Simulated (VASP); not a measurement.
# BeH2 (Im-3m) in VASP: notebook, part 2 of 2

VASP 6.6.1. The steps go on from the part before.

## Step 3: Single point, PBE

This run uses another cell than the first one, of 12.75 Å³/atom.

Contents of INCAR:

```
SYSTEM = BeH2
PREC = Accurate
ENCUT = 520
EDIFF = 1E-6
ISMEAR = 0
SIGMA = 0.1
LREAL = Auto
LASPH = .True.
NELM = 80
ALGO = Normal
ISIF = 2
LWAVE = .False.
LCHARG = .False.
GGA = PE
NBANDS = 27
```

Contents of KPOINTS:

```
regular mesh
0
Gamma
  4 4 4
  0 0 0
```

Contents of POSCAR:

```
BeH2
1.0
   -3.8568469111      3.8568469111      3.8568469111
    3.8568469111     -3.8568469111      3.8568469111
    3.8568469111      3.8568469111     -3.8568469111
Be H
6 12
Direct
    0.5000000000      0.7500000000      0.2500000000
    0.7500000000      0.2500000000      0.5000000000
    0.7500000000      0.5000000000      0.2500000000
    0.5000000000      0.2500000000      0.7500000000
    0.2500000000      0.7500000000      0.5000000000
    0.2500000000      0.5000000000      0.7500000000
    0.6588054067      0.0000000000      0.3411945933
    0.6588054067      0.6588054067      0.3176108134
    0.3411945933      0.6823891866      0.3411945933
    0.3411945933      0.6588054067      0.0000000000
    0.6823891866      0.3411945933      0.3411945933
    0.6588054067      0.3176108134      0.6588054067
    0.0000000000      0.3411945933      0.6588054067
    0.6588054067      0.3411945933      0.0000000000
    0.0000000000      0.6588054067      0.3411945933
    0.3411945933      0.0000000000      0.6588054067
    0.3411945933      0.3411945933      0.6823891866
    0.3176108134      0.6588054067      0.6588054067
```

Potentials or basis: VASP PAW PBE potentials, release 64 (Be, H).

The run is started by

```console
cat potpaw_PBE.64/Be/POTCAR potpaw_PBE.64/H/POTCAR > POTCAR
mpirun -np 1 vasp_std > vasp.out
```

OUTCAR:

```text
SYSTEM = BeH2
   PREC = Accurate
   ENCUT = 520
   EDIFF = 1E-6
   ISMEAR = 0
   LREAL = Auto
   LASPH = .True.
   NELM = 80
   ISIF = 2
   GGA = PE

 ion  position               nearest neighbor table
   1  0.500  0.750  0.250-  10 1.41   7 1.41   9 1.41   8 1.41
   2  0.750  0.250  0.500-   7 1.41  13 1.41  12 1.41  11 1.41
   3  0.750  0.500  0.250-  14 1.41  15 1.41   8 1.41  11 1.41
   4  0.500  0.250  0.750-  14 1.41  16 1.41  12 1.41  17 1.41
   5  0.250  0.750  0.500-  15 1.41  16 1.41   9 1.41  18 1.41
   6  0.250  0.500  0.750-  10 1.41  13 1.41  17 1.41  18 1.41
   7  0.659  0.000  0.341-   2 1.41   1 1.41
   8  0.659  0.659  0.318-   1 1.41   3 1.41
   9  0.341  0.682  0.341-   1 1.41   5 1.41
  10  0.341  0.659  0.000-   1 1.41   6 1.41
  11  0.682  0.341  0.341-   2 1.41   3 1.41
  12  0.659  0.318  0.659-   2 1.41   4 1.41
  13  0.000  0.341  0.659-   2 1.41   6 1.41
  14  0.659  0.341  0.000-   3 1.41   4 1.41
  15  0.000  0.659  0.341-   5 1.41   3 1.41
  16  0.341  0.000  0.659-   5 1.41   4 1.41
  17  0.341  0.341  0.682-   4 1.41   6 1.41
  18  0.318  0.659  0.659-   5 1.41   6 1.41

  LATTYP: Found a body centered cubic cell.
 ALAT       =     7.7136938222

  Lattice vectors:

 A1 = (  -3.8568469111,   3.8568469111,   3.8568469111)
 A2 = (   3.8568469111,  -3.8568469111,   3.8568469111)
 A3 = (   3.8568469111,   3.8568469111,  -3.8568469111)

Analysis of symmetry for initial positions (statically):
=====================================================================
 Subroutine PRICEL returns:
 Original cell was already a primitive cell.

 Routine SETGRP: Setting up the symmetry group for a
 body centered cubic supercell.

 Subroutine GETGRP returns: Found 48 space group operations
 (whereof 48 operations were pure point group operations)
 out of a pool of 48 trial point group operations.

The static configuration has the point symmetry O_h .

Analysis of symmetry for dynamics (positions and initial velocities):
=====================================================================
 Subroutine PRICEL returns:
 Original cell was already a primitive cell.
[... 150 lines left out ...]
   AEXX    =    0.0000 exact exchange contribution
   IVDW    =     0    specifies the selected vdW correction
   LEPSILON=     F    determine dielectric tensor
   LRPA    =     F    only Hartree local field effects (RPA)
 non-spin polarized calculation
 Gauss-broadening in eV      SIGMA  =   0.10
  energy-cutoff  :      520.00
  volume of cell :      229.49
 maximum number of plane-waves:      6204
 NGX is ok and might be reduce to    50
   NGX = 25   NGY = 25   NGZ = 25

 number of electron      23.9999997 magnetization

 Free energy of the ion-electron system (eV)
  ---------------------------------------------------
  ext. energy  EPLUGINS =         0.00000000
  ---------------------------------------------------
  free energy    TOTEN  =       -63.43880294 eV

  energy without entropy =      -63.43880294  energy(sigma->0) =      -63.43880294

 E-fermi :  -3.9011     XC(G=0):  -5.9137

 val. band max:       -4.3779496909   @ k =   0.5000   0.5000   0.5000
 cond. band min:       1.4865730141   @ k =  -0.2500   0.2500   0.2500
 fundamental gap:      5.8645227051
 Fermi energy:        -3.9010662798

 k-point     1 :       0.0000    0.0000    0.0000
  band No.  band energies     occupation
      1      -9.5745      2.00000
      2      -7.3816      2.00000
      3      -7.3816      2.00000
      4      -7.3816      2.00000
      5      -6.4181      2.00000
      6      -6.4181      2.00000
[... 205 lines left out ...]
     23       4.9563      0.00000
     24       5.1944      0.00000
 [bands above 24 left out]

------------------------ aborting loop because EDIFF is reached ----------------------------------------

  FORCE on cell =-STRESS in cart. coord.  units (eV):
  Direction    XX          YY          ZZ          XY          YZ          ZX
  --------------------------------------------------------------------------------------
  -------------------------------------------------------------------------------------
  Total        0.0371253      0.0371253      0.0371253      0.0000000      0.0000000     -0.0000000
  in kB        0.2591927      0.2591927      0.2591927      0.0000000      0.0000000     -0.0000000
  external PRESSURE =       0.2591927 kB  Pullay stress =       0.0000000 kB

 VOLUME and BASIS-vectors are now :
 -----------------------------------------------------------------------------
  energy-cutoff  :      520.00
  volume of cell :      229.49
      direct lattice vectors                 reciprocal lattice vectors
    -3.856846911  3.856846911  3.856846911     0.000000000  0.129639576  0.129639576
     3.856846911 -3.856846911  3.856846911     0.129639576  0.000000000  0.129639576
     3.856846911  3.856846911 -3.856846911     0.129639576  0.129639576  0.000000000

 POSITION                                       TOTAL-FORCE (eV/Angst)
 -----------------------------------------------------------------------------------
      1.92842      0.00000      3.85685         0.000000     -0.000000     -0.000000
      0.00000      3.85685      1.92842         0.000000     -0.000000     -0.000000
      0.00000      1.92842      3.85685         0.000000     -0.000000      0.000000
      1.92842      3.85685      0.00000         0.000000     -0.000000     -0.000000
      3.85685      0.00000      1.92842         0.000000     -0.000000     -0.000000
      3.85685      1.92842      0.00000         0.000000     -0.000000     -0.000000
[... 10 lines left out ...]
      2.63187      2.63187      0.00000        -0.003932     -0.003932     -0.000000
      3.85685      1.22498      1.22498         0.000000      0.003932      0.003932
 -----------------------------------------------------------------------------------
    total drift:                               -0.000000      0.000000     -0.000000

  FREE ENERGIE OF THE ION-ELECTRON SYSTEM (eV)
  ---------------------------------------------------
  free  energy   TOTEN  =       -63.4388029377 eV

  energy  without entropy=      -63.4388029377  energy(sigma->0) =      -63.43880294
```

stdout:

```text
POSCAR found type information on POSCAR BeH
 POSCAR found :  2 types and      18 ions
 scaLAPACK will be used
 LDA part: xc-table for (Slater+PW92), standard interpolation
 POSCAR, INCAR and KPOINTS ok, starting setup
 FFT: planning ... GRIDC
 FFT: planning ... GRID_SOFT
 FFT: planning ... GRID
 WAVECAR not read
 entering main loop
```

Wall time 75 s (1 thread of AMD EPYC 7R43 (Zen 3), shared host); peak memory 0.32 GiB.

What came out:

| Item | Value |
| --- | --- |
| Free energy | -63.4388 eV |
| Pressure | 0.0 GPa |
| Largest force | 0.006 eV/Å |
| Band gap on the k mesh | 5.86 eV (least direct gap 5.99 eV) |

Forces on the atoms (eV/Å):
```
Be   0.000  0.000  0.000
Be   0.000  0.000  0.000
Be   0.000  0.000  0.000
Be   0.000  0.000  0.000
Be   0.000  0.000  0.000
Be   0.000  0.000  0.000
H   -0.004  0.000  0.004
H    0.004  0.004  0.000
H   -0.004  0.000 -0.004
H    0.004 -0.004  0.000
H    0.000 -0.004 -0.004
H    0.004  0.000  0.004
H    0.000  0.004 -0.004
H   -0.004  0.004  0.000
H    0.000 -0.004  0.004
H    0.004  0.000 -0.004
H   -0.004 -0.004  0.000
H    0.000  0.004  0.004
```

A k mesh can miss the band edges.

## Step 4: Relaxation of cell and atoms, PBE

Contents of INCAR:

```
SYSTEM = BeH2
PREC = Accurate ; ENCUT = 600
EDIFF = 1E-6 ; ISMEAR = 0
SIGMA = 0.1 ; LREAL = Auto
LASPH = .True. ; NELM = 80
ALGO = Normal ; ISIF = 3
LWAVE = .False. ; LCHARG = .False.
GGA = PE ; IBRION = 2
NSW = 90 ; EDIFFG = -0.04
```

Contents of KPOINTS:

```
Automatic mesh
0
Gamma
  4 4 4
  0 0 0
```

Contents of POSCAR:

```
BeH2
1.0
   -3.3766551600      3.3766551600      3.3766551600
    3.3766551600     -3.3766551600      3.3766551600
    3.3766551600      3.3766551600     -3.3766551600
Be H
6 12
Direct
    0.5000000000      0.7500000000      0.2500000000
    0.7500000000      0.2500000000      0.5000000000
    0.7500000000      0.5000000000      0.2500000000
    0.5000000000      0.2500000000      0.7500000000
    0.2500000000      0.7500000000      0.5000000000
    0.2500000000      0.5000000000      0.7500000000
    0.5883531800      0.0000000000      0.4116468200
    0.5883531800      0.5883531800      0.1767063500
    0.4116468200      0.8232936500      0.4116468200
    0.4116468200      0.5883531800      0.0000000000
    0.8232936500      0.4116468200      0.4116468200
    0.5883531800      0.1767063500      0.5883531800
    0.0000000000      0.4116468200      0.5883531800
    0.5883531800      0.4116468200      0.0000000000
    0.0000000000      0.5883531800      0.4116468200
    0.4116468200      0.0000000000      0.5883531800
    0.4116468200      0.4116468200      0.8232936500
    0.1767063500      0.5883531800      0.5883531800
```

The run is started by

```console
cat potpaw_PBE.64/Be/POTCAR potpaw_PBE.64/H/POTCAR > POTCAR
mpirun -np 1 vasp_std > vasp.out
```

Run time: 6 min. Hardware: 1 thread of AMD EPYC 7R43 (Zen 3), shared host; peak memory 0.3 GiB.

Results (log left out):

```yaml
Free_energy: -63.3831 eV
Relaxed_volume: 12.66 Å³/atom
Relaxed_cell: a = 6.664 Å, b = 6.664 Å, c = 6.664 Å, α = 109.47°, β = 109.47°, γ = 109.47°
Space_group_after_relaxing_to_0.1_Å: Im-3m (No. 229)
Energy_gained_by_relaxing: 849.8 meV/atom
Ionic_steps: 11
Pressure_after_relaxing: 0.2 GPa
Largest_force_after_relaxing: 0.028 eV/Å
Band_gap_on_the_k_mesh: 5.88 eV (least direct gap 6.01 eV)
```

Forces on the atoms (eV/Å):
```
Be   0.000  0.000  0.000
Be   0.000  0.000  0.000
Be   0.000  0.000  0.000
Be   0.000  0.000  0.000
Be   0.000  0.000  0.000
Be   0.000  0.000  0.000
H   -0.020  0.000  0.020
H    0.020  0.020  0.000
H   -0.020  0.000 -0.020
H    0.020 -0.020  0.000
H    0.000 -0.020 -0.020
H    0.020  0.000  0.020
H    0.000  0.020 -0.020
H   -0.020  0.020  0.000
H    0.000 -0.020  0.020
H    0.020  0.000 -0.020
H   -0.020 -0.020  0.000
H    0.000  0.020  0.020
```

Step by step:
| step | energy change (eV) | largest force (eV/Å) | pressure (GPa) | volume (Å³) |
| --- | --- | --- | --- | --- |
| 1 | 0.0000 | 2.1205 | 30.95 | 154.00 |
| 2 | -7.4519 | 1.6270 | 12.51 | 193.85 |
| 3 | -12.0156 | 1.1343 | -0.02 | 258.87 |
| 4 | -12.4162 | 0.9635 | -2.33 | 282.92 |
| 5 | -12.4396 | 0.9337 | -2.66 | 287.19 |
| 6 | -13.2886 | 0.7518 | -2.11 | 278.74 |
| 7 | -14.8563 | 0.3196 | -0.95 | 254.38 |
| 8 | -14.6190 | 0.5897 | -1.64 | 209.99 |
| 9 | -15.2816 | 0.0280 | -0.51 | 235.10 |
| 10 | -15.2913 | 0.0282 | -0.58 | 232.25 |
| 11 | -15.2968 | 0.0284 | 0.20 | 227.81 |

Final structure:
```
CELL_PARAMETERS angstrom
-3.84744 3.84744 3.84744
3.84744 -3.84744 3.84744
3.84744 3.84744 -3.84744
ATOMIC_POSITIONS crystal
Be 0.50000 0.75000 0.25000
Be 0.75000 0.25000 0.50000
Be 0.75000 0.50000 0.25000
Be 0.50000 0.25000 0.75000
Be 0.25000 0.75000 0.50000
Be 0.25000 0.50000 0.75000
H 0.65854 0.00000 0.34146
H 0.65854 0.65854 0.31707
H 0.34146 0.68293 0.34146
H 0.34146 0.65854 0.00000
H 0.68293 0.34146 0.34146
H 0.65854 0.31707 0.65854
H 0.00000 0.34146 0.65854
H 0.65854 0.34146 0.00000
H 0.00000 0.65854 0.34146
H 0.34146 0.00000 0.65854
H 0.34146 0.34146 0.68293
H 0.31707 0.65854 0.65854
```

Levels at points of the mesh, in eV from the valence-band top:
| k point | band 8 | band 9 | band 10 | band 11 | band 12 | band 13 | band 14 | band 15 | band 16 | band 17 |
| --- | --- | --- | --- | --- | --- | --- | --- | --- | --- | --- |
| (0.00, 0.00, 0.00) | -1.11 | -1.11 | -0.42 | -0.42 | -0.42 | 7.00 | 7.00 | 7.00 | 7.48 | 7.48 |
| (0.50, 0.00, 0.00) | -1.15 | -0.82 | -0.42 | -0.29 | -0.18 | 6.40 | 6.82 | 6.92 | 7.56 | 7.65 |
| (0.50, 0.50, 0.50) | -0.96 | -0.69 | 0.00 | 0.00 | 0.00 | 6.25 | 6.32 | 6.32 | 6.32 | 8.01 |

Caveat: the volume moved by over 15 % at a fixed basis, so the end points are rough.

## Step 5: Overview

```csv
task,cell,cutoff (eV),gap on the mesh (eV),pressure (GPa),largest force (eV/Å)
single point,"a = 5.849 Å, angles 109.5°, 18 atoms, atomic positions A",520,2.31,30.9,2.12
single point,"a = 6.680 Å, angles 109.5°, 18 atoms, atomic positions B",520,5.86,0.0,0.01
relaxation of cell and atoms,"relaxed from a = 5.849 Å, angles 109.5°, 18 atoms, atomic positions A",600,5.88,0.2,0.03
```

Alike in all rows: level PBE; potentials or basis VASP PAW PBE potentials, release 64 (Be, H); no spin polarisation; k mesh 4 × 4 × 4; smearing gaussian 0.1 eV.

Caveats: the cell stands under pressure (at least some runs); forces of over 1 eV/Å act on the atoms, so gaps and moduli don't describe the material at rest (at least some runs); the volume moved by over 15 % at a fixed basis, so the end points are rough (at least some runs).

Absolute energies hang on the potentials; compare differences alone.
